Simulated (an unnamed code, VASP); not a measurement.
# BH4Pt in VASP and in the unnamed code

```xyz
6
Lattice="0.0000 2.8437 2.8437 2.8437 0.0000 2.8437 2.8437 2.8437 0.0000" Properties=species:S:1:pos:R:3 pbc="T T T"
B     2.8437    2.8437    2.8437
H     3.5724    3.5724    3.5724
H     2.1149    2.1149    3.5724
H     2.1149    3.5724    2.1149
H     3.5724    2.1149    2.1149
Pt    1.4218    1.4218    1.4218
```

Alike in both runs: functional PBE; k mesh 6 × 6 × 6; occupations gaussian, width 0.1 eV; no spin polarisation.

The unnamed code relaxed the structure, and its values are those at the end. VASP's run is a single point on that final structure, the one shown.

```csv
,VASP,unnamed code
version,VASP 6.6.1,unnamed code
potentials or method,"VASP PAW PBE potentials, release 64 (B, H, Pt)","scalar-relativistic, plane waves, PAW"
plane-wave cutoff (eV),500,420
valence electrons in the cell,17,25
```

```tsv
	VASP	unnamed code	unnamed code less VASP
gap on the k mesh at the Fermi level (eV)	none	none	-
pressure (GPa)	-0.5	-0.3	+0.23
rms of the force components (eV/Å)	0.009	0.013	+0.0043
```

A gap of «none» marks a metal or a gap that the smearing closes. The functional is the same, so the differences come from potentials, cutoffs and numerics. VASP's potentials hold 17 valence electrons a cell and the unnamed code's 25, so a difference there can come from the potentials and not from the codes.

Neither program's run includes spin-orbit coupling.

How long it took:

- unnamed code: 12 s of wall time on 1 thread of an Arm Neoverse V2, started by `dft run input.yaml --threads 1 --pin off --max-ram 2560MiB --backend cpu --events-out ev --progress --plain --runs-dir out`.

Each time is that of a single run on a shared host, so it is rough. The unnamed code's time covers its whole relaxation, of 6 steps. The unnamed code was a development build.
